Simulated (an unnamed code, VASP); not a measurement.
Si4BW: VASP beside the unnamed code

File INCAR:

```
SYSTEM = Si4BW
ALGO = Normal
EDIFF = 1E-6
EDIFFG = -0.04
ENCUT = 600
GGA = PE
IBRION = 2
ISIF = 3
ISMEAR = 0
LASPH = .True.
LCHARG = .False.
LREAL = .False.
LWAVE = .False.
NELM = 100
NSW = 90
PREC = Accurate
SIGMA = 0.1
```

Contents of KPOINTS:

```
k-points
0
Gamma
  6 4 2
  0 0 0
```

POSCAR

```
Si4BW
1.0
    2.7708504764      0.0000000000      0.0000000000
   -0.0114949815      5.6263747087      0.0000000000
   -0.0790829355     -0.0893381736     11.2135352367
Si B W
8 2 2
Direct
    0.0069048071      0.1635547665      0.8212562611
    0.9957820153      0.1582114180      0.3256264024
    0.0002160293      0.8344229481      0.6828491755
    0.0059233072      0.8497158597      0.1726526343
    0.0092400802      0.3661033294      0.5778626200
    0.0042128087      0.3478606832      0.0749653510
    0.9991238364      0.6214380311      0.9294483027
    0.9937106801      0.6615004973      0.4173153736
    0.9845097314      0.4983353535      0.7517832992
    0.0013733320      0.5025700697      0.2455785973
    0.5003086541      0.0066025999      0.5074338611
    0.4986947183      0.9896844435      0.9932281219
```

Input for the unnamed code:

```yaml
crystal:
  lattice:
    - [2.7708504764, 0.0, 0.0]
    - [-0.0114949815, 5.6263747087, 0.0]
    - [-0.0790829355, -0.0893381736, 11.2135352367]
  atoms:
    - { symbol: Si, position: [0.0069048071, 0.1635547665, 0.8212562611] }
    - { symbol: Si, position: [0.9957820153, 0.158211418, 0.3256264024] }
    - { symbol: Si, position: [0.0002160293, 0.8344229481, 0.6828491755] }
    - { symbol: Si, position: [0.0059233072, 0.8497158597, 0.1726526343] }
    - { symbol: Si, position: [0.0092400802, 0.3661033294, 0.57786262] }
    - { symbol: Si, position: [0.0042128087, 0.3478606832, 0.074965351] }
    - { symbol: Si, position: [0.9991238364, 0.6214380311, 0.9294483027] }
    - { symbol: Si, position: [0.9937106801, 0.6615004973, 0.4173153736] }
    - { symbol: B, position: [0.9845097314, 0.4983353535, 0.7517832992] }
    - { symbol: B, position: [0.001373332, 0.5025700697, 0.2455785973] }
    - { symbol: W, position: [0.5003086541, 0.0066025999, 0.5074338611] }
    - { symbol: W, position: [0.4986947183, 0.9896844435, 0.9932281219] }
basis:
  ecutwfc: 420
kpoints:
  mp_grid: { grid: [6, 4, 2] }
hamiltonian:
  xc: pbe
scf:
  occupations: { method: gaussian, width: 0.1 }
  lower_state_search: "off"
output:
  forces: true
  stress: true
  eigenvalues: true
relax:
  adjacent_minimum: "off"
  f_tol: 0.04
  max_steps: 70
  cell: { stress_tol: 0.4 }
```

Change from the starting cell: the structure that the rattled cell fell into.

Alike in both runs: task relaxation of cell and atoms; functional PBE; k mesh 6 × 4 × 2; occupations gaussian, width 0.1 eV; no spin polarisation.

|  | VASP | unnamed code |
| --- | --- | --- |
| version | VASP 6.6.1 | unnamed code |
| potentials or method | VASP PAW PBE potentials, release 64 (Si, B, W_sv) | scalar-relativistic, plane waves, PAW |
| plane-wave cutoff (eV) | 600 | 420 |
| valence electrons in the cell | 66 | 66 |

```csv
,VASP,unnamed code,unnamed code less VASP
"gap on the k mesh at the Fermi level, each at its own relaxed structure (eV)",none,none,-
relaxed volume (Å³/atom),14.37,14.38,+0.006
relaxed length of the cell vector where the two differ most in proportion (Å),2.675,2.675,+0.0007
```

A gap of «none» marks a metal or a gap that the smearing closes.

The k mesh is coarse, so the values compare programs but aren't converged. Spin-orbit coupling is off throughout.

How long it took:

- unnamed code: 189 s of wall time on 1 thread of an AMD EPYC (Zen 3), started by `dft run input.yaml --threads 1 --pin off --max-ram 2560MiB --backend cpu --events-out ev --progress --plain --runs-dir out`.

Each run was timed once on a shared host, so it is rough. The unnamed code's time covers its whole relaxation, of 6 steps. The unnamed code was a development build.
